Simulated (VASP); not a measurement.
Input of a VASP 6.6.1 run:

File INCAR:

```
PREC = Accurate ; ENCUT = 500
EDIFF = 1E-6 ; ISMEAR = -1
SIGMA = 0.05 ; LREAL = F
LASPH = T ; NELM = 120
ALGO = Normal ; ISIF = 2
LWAVE = F ; LCHARG = T
GGA = CA ; LELF = T
LVHAR = T ; NBANDS = 10
GGA_COMPAT = F
```

Contents of KPOINTS:

```
regular mesh
0
Gamma
  13 13 13
```

POSCAR

```
I
1.0
    2.7883292647      0.0000000000      0.0000000000
    0.0000000000      2.7883292647      0.0000000000
    0.0000000000      0.0000000000      2.7883292647
I
1
Direct
    0.0000000000      0.0000000000      0.0000000000
```

Potentials or basis: VASP PAW LDA potentials, release 64 (I).

Command:

```console
$ cat potpaw_LDA.64/I/POTCAR > POTCAR
$ mpirun -np 1 vasp_std > vasp.out
```

(1) Predict the band gap on the k mesh.

(2) What does it give for the pressure?

## Answers

(1) zero (an odd number of electrons rules out a gap without spin polarisation).

(2) 64.0 GPa.

Caveat: the cell stands under pressure; spin-orbit coupling is left out, which moves the levels of the heavy elements; an odd number of electrons without spin polarisation forces a metal; a magnetic or distorted state may lie lower.

Run time: the LDA single point behind this took 8.8 s of wall time on one MPI rank of Intel Xeon 8481C. The host was shared, so the time is rough.
